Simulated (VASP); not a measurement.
# AlCu3 (P6_3/mmc) in VASP: elastic constants with PBEsol

Aim: the elastic constants of AlCu3 with PBEsol.

Program: VASP 6.6.1. These are calculated values, not measurements. Logs are shortened: lines on timing, memory, paths and dates and some standing lists are left out, and cuts for length are marked.

## Step 1: The cell of the first run

Symmetry: P6_3/mmc, No. 194, hexagonal system. Conventional cell: a = 5.145 Å, b = 5.145 Å, c = 4.176 Å, α = 90.00°, β = 90.00°, γ = 120.00°. Al (site symmetry -6m2) has 12 Cu at 2.57 Å within 3.4 Å. Within 3.4 Å of Cu (site symmetry mm2) lie 8 Cu at 2.55 to 2.59 Å and 4 Al at 2.57 Å.

## Step 2: Elastic constants, PBEsol

INCAR reads:

```
PREC = Accurate
ENCUT = 600
EDIFF = 1E-8
ISMEAR = -1
SIGMA = 0.15
LREAL = F
LASPH = T
NELM = 100
ALGO = Normal
ISIF = 3
LWAVE = F
LCHARG = T
GGA = PS
NBANDS = 46
IBRION = 6
NFREE = 2
POTIM = 0.015
NSW = 1
KPAR = 8
```

KPOINTS reads:

```
Automatic mesh
0
Gamma
  12 12 8
```

POSCAR reads:

```
AlCu3
1.0
    5.1446000712      0.0000000000      0.0000000000
   -2.5723000356      4.4553543539      0.0000000000
    0.0000000000      0.0000000000      4.1761331227
Al Cu
2 6
Direct
    0.6666666667      0.3333333333      0.2500000000
    0.3333333333      0.6666666667      0.7500000000
    0.3305652765      0.1652826383      0.7500000000
    0.8347173617      0.1652826383      0.7500000000
    0.8347173617      0.6694347235      0.7500000000
    0.6694347235      0.8347173617      0.2500000000
    0.1652826383      0.8347173617      0.2500000000
    0.1652826383      0.3305652765      0.2500000000
```

Potentials or basis: VASP PAW PBE potentials, release 64 (Al, Cu).

On the command line:

```console
cat potpaw_PBE.64/Al/POTCAR potpaw_PBE.64/Cu/POTCAR > POTCAR
mpirun -np 8 vasp_std > vasp.out
```

OUTCAR:

```text
PREC = Accurate
   ENCUT = 600
   EDIFF = 1E-8
   ISMEAR = -1
   LREAL = F
   LASPH = T
   NELM = 100
   ISIF = 3
   GGA = PS
   IBRION = 6
   NFREE = 2
   POTIM = 0.015
   NSW = 1

 ion  position               nearest neighbor table
   1  0.667  0.333  0.250-   4 2.57   4 2.57   5 2.57   5 2.57   3 2.57   3 2.57   7 2.57   6 2.57
                             6 2.57   7 2.57   8 2.57   8 2.57
   2  0.333  0.667  0.750-   7 2.57   7 2.57   8 2.57   8 2.57   6 2.57   6 2.57   4 2.57   3 2.57
                             3 2.57   4 2.57   5 2.57   5 2.57
   3  0.331  0.165  0.750-   5 2.55   4 2.55   8 2.56   8 2.56   7 2.56   7 2.56   1 2.57   1 2.57
                             2 2.57   2 2.57   5 2.59   4 2.59
   4  0.835  0.165  0.750-   5 2.55   3 2.55   6 2.56   6 2.56   8 2.56   8 2.56   1 2.57   1 2.57
                             2 2.57   2 2.57   5 2.59   3 2.59
   5  0.835  0.669  0.750-   3 2.55   4 2.55   6 2.56   6 2.56   7 2.56   7 2.56   1 2.57   1 2.57
                             2 2.57   2 2.57   4 2.59   3 2.59
   6  0.669  0.835  0.250-   8 2.55   7 2.55   5 2.56   5 2.56   4 2.56   4 2.56   2 2.57   2 2.57
                             1 2.57   1 2.57   8 2.59   7 2.59
   7  0.165  0.835  0.250-   8 2.55   6 2.55   3 2.56   3 2.56   5 2.56   5 2.56   2 2.57   2 2.57
                             1 2.57   1 2.57   8 2.59   6 2.59
   8  0.165  0.331  0.250-   6 2.55   7 2.55   3 2.56   3 2.56   4 2.56   4 2.56   2 2.57   2 2.57
                             1 2.57   1 2.57   7 2.59   6 2.59

  LATTYP: Found a hexagonal cell.
 ALAT       =     5.1446000712
 C/A-ratio  =     0.8117507804

  Lattice vectors:

 A1 = (   5.1446000712,   0.0000000000,   0.0000000000)
 A2 = (  -2.5723000356,   4.4553543539,   0.0000000000)
 A3 = (   0.0000000000,   0.0000000000,   4.1761331227)

Analysis of symmetry for initial positions (statically):
=====================================================================
 Subroutine PRICEL returns:
 Original cell was already a primitive cell.

 Routine SETGRP: Setting up the symmetry group for a
 hexagonal supercell.

[... 1594 lines left out ...]
  Total        0.3625089      0.3625970      0.3638165     -0.0000764     -0.0004614     -0.0007992
  in kB        6.0676567      6.0691328      6.0895445     -0.0012784     -0.0077225     -0.0133767
  external PRESSURE =       6.0754447 kB  Pullay stress =       0.0000000 kB
[... 23 lines left out ...]
  FREE ENERGIE OF THE ION-ELECTRON SYSTEM (eV)
  ---------------------------------------------------
  free  energy   TOTEN  =       -35.7126291575 eV

  energy  without entropy=      -35.5303581250  energy(sigma->0) =      -35.62149364

 INTERNAL STRAIN TENSORS FROM STRAINED CELLS
 ============================================

 INTERNAL STRAIN TENSOR FOR ION    1 for displacements in x,y,z  (eV/Angst):
          X           Y           Z          XY          YZ          ZX
  --------------------------------------------------------------------------------
  x    -0.00000     0.00000    -0.00000    -2.68399     0.00000     0.00000
  y    -2.67861     2.66979    -0.00000    -0.00002    -0.00030     0.00015
  z    -0.00000    -0.00000    -0.00000    -0.00000    -0.00001    -0.00000

 INTERNAL STRAIN TENSORS FROM DISPLACED ATOMS
 ============================================

 INTERNAL STRAIN TENSOR FOR ION    1 for displacements in x,y,z  (eV/Angst):
          X           Y           Z          XY          YZ          ZX
  --------------------------------------------------------------------------------
  x     0.00000     0.00000     0.00000    -2.69041     0.00000     0.00000
  y    -2.69041     2.69041     0.00000     0.00000     0.00000     0.00000
  z     0.00000    -0.00000     0.00000     0.00000     0.00000     0.00000

 INTERNAL STRAIN TENSOR FOR ION    8 for displacements in x,y,z  (eV/Angst):
          X           Y           Z          XY          YZ          ZX
  --------------------------------------------------------------------------------
  x     0.00000     0.00000     0.00000    -2.38215     0.00000     0.00000
  y    -2.26548     1.80345     0.40751     0.00000     0.00000     0.00000
  z    -0.00000     0.00000    -0.00000    -0.00000     0.06250     0.00000

 Eigenvectors and eigenvalues of the dynamical matrix
 ----------------------------------------------------

   1 f  =    9.361195 THz    58.818122 2PiTHz  312.255848 cm-1    38.714774 meV
             X         Y         Z           dx          dy          dz
      2.572300  1.485118  1.044033    -0.000000    0.000000   -0.578471
     -0.000000  2.970236  3.132100     0.000000   -0.000000    0.578471
      1.275470  0.736393  3.132100    -0.000000    0.000000    0.234785
      3.869130  0.736393  3.132100     0.000000   -0.000000    0.234785
      2.572300  2.982569  3.132100    -0.000000   -0.000000    0.234785
      1.296830  3.718962  1.044033     0.000000   -0.000000   -0.234785
     -1.296830  3.718962  1.044033    -0.000000    0.000000   -0.234785
      0.000000  1.472785  1.044033     0.000000   -0.000000   -0.234785
[... 243 lines left out ...]
  24 f/i=    0.007212 THz     0.045315 2PiTHz    0.240571 cm-1     0.029827 meV
             X         Y         Z           dx          dy          dz
      2.572300  1.485118  1.044033    -0.247788   -0.020913   -0.000000
     -0.000000  2.970236  3.132100    -0.247788   -0.020913   -0.000000
      1.275470  0.736393  3.132100    -0.380611   -0.031844   -0.000000
      3.869130  0.736393  3.132100    -0.380663   -0.032466   -0.000000
      2.572300  2.982569  3.132100    -0.381176   -0.032110   -0.000000
      1.296830  3.718962  1.044033    -0.380611   -0.031844   -0.000000
     -1.296830  3.718962  1.044033    -0.380663   -0.032466   -0.000000
      0.000000  1.472785  1.044033    -0.381176   -0.032110   -0.000000

--------------------------------------------------------------------------------------------------------

 ELASTIC MODULI CONTR FROM IONIC RELAXATION (kBar)
 Direction    XX          YY          ZZ          XY          YZ          ZX
 --------------------------------------------------------------------------------
 XX        -211.7916    210.9268      0.7627      0.0000      0.0000      0.0000
 YY         210.9268   -211.7916      0.7627     -0.0000     -0.0000     -0.0000
 ZZ           0.7627      0.7627     -1.3454      0.0000     -0.0000     -0.0000
 XY           0.0000     -0.0000     -0.0000   -211.3592      0.0000     -0.0000
 YZ           0.0000     -0.0000     -0.0000      0.0000     -0.0440     -0.0000
 ZX           0.0000     -0.0000     -0.0000     -0.0000     -0.0000     -0.0440
 --------------------------------------------------------------------------------

 TOTAL ELASTIC MODULI (kBar)
 Direction    XX          YY          ZZ          XY          YZ          ZX
 --------------------------------------------------------------------------------
 XX        2254.4498   1330.5258    904.3050      0.0000      0.0000      0.0000
 YY        1330.5258   2254.4498    904.3050     -0.0000     -0.0000     -0.0000
 ZZ         904.3050    904.3050   2807.7400      0.0000     -0.0000     -0.0000
 XY           0.0000     -0.0000     -0.0000    461.9620      0.0000     -0.0000
 YZ           0.0000     -0.0000     -0.0000      0.0000    547.1501     -0.0000
 ZX           0.0000     -0.0000     -0.0000     -0.0000     -0.0000    547.1501
 --------------------------------------------------------------------------------
```

stdout:

```text
POSCAR found type information on POSCAR AlCu
 POSCAR found :  2 types and       8 ions
 scaLAPACK will be used
 -----------------------------------------------------------------------------
|                                                                             |
|           W    W    AA    RRRRR   N    N  II  N    N   GGGG   !!!           |
|           W    W   A  A   R    R  NN   N  II  NN   N  G    G  !!!           |
|           W    W  A    A  R    R  N N  N  II  N N  N  G       !!!           |
|           W WW W  AAAAAA  RRRRR   N  N N  II  N  N N  G  GGG   !            |
[... 60 lines left out ...]
 Finite differences progress:
 bond charge predicted
 Finite differences progress:
 bond charge predicted
 Finite differences progress:
 bond charge predicted
 Finite differences progress:
 bond charge predicted
 Finite differences progress:
 bond charge predicted
 Finite differences progress:
```

Wall time 82 min (8 MPI ranks of Intel Xeon Platinum 8375C at 2.90GHz (Ice Lake), shared host); peak memory 2.3 GiB.

Results:

```yaml
Voigt_bulk_modulus: 151 GPa
Highest_phonon_frequency_at_Γ: 312 cm⁻¹
```

Phonon frequencies in cm⁻¹ (negative: imaginary):
```
              q point                                                                                frequencies
(0.000, 0.000, 0.000)  0 0 0 119 119 129 138 138 142 142 170 173 185 185 194 194 214 230 286 297 297 309 309 312
```

Elastic tensor in Voigt notation (GPa, in the Cartesian axes of the cell as first typed):
```
225 133  90   0   0   0
133 225  90   0   0   0
 90  90 281   0   0   0
  0   0   0  55   0   0
  0   0   0   0  55   0
  0   0   0   0   0  46
```

Clamped-ion elastic tensor (GPa):
```
247 112  90   0   0   0
112 247  90   0   0   0
 90  90 281   0   0   0
  0   0   0  55   0   0
  0   0   0   0  55   0
  0   0   0   0   0  67
```

Caveat: the PAW data sets were made with another functional, which shifts forces and pressure a little.
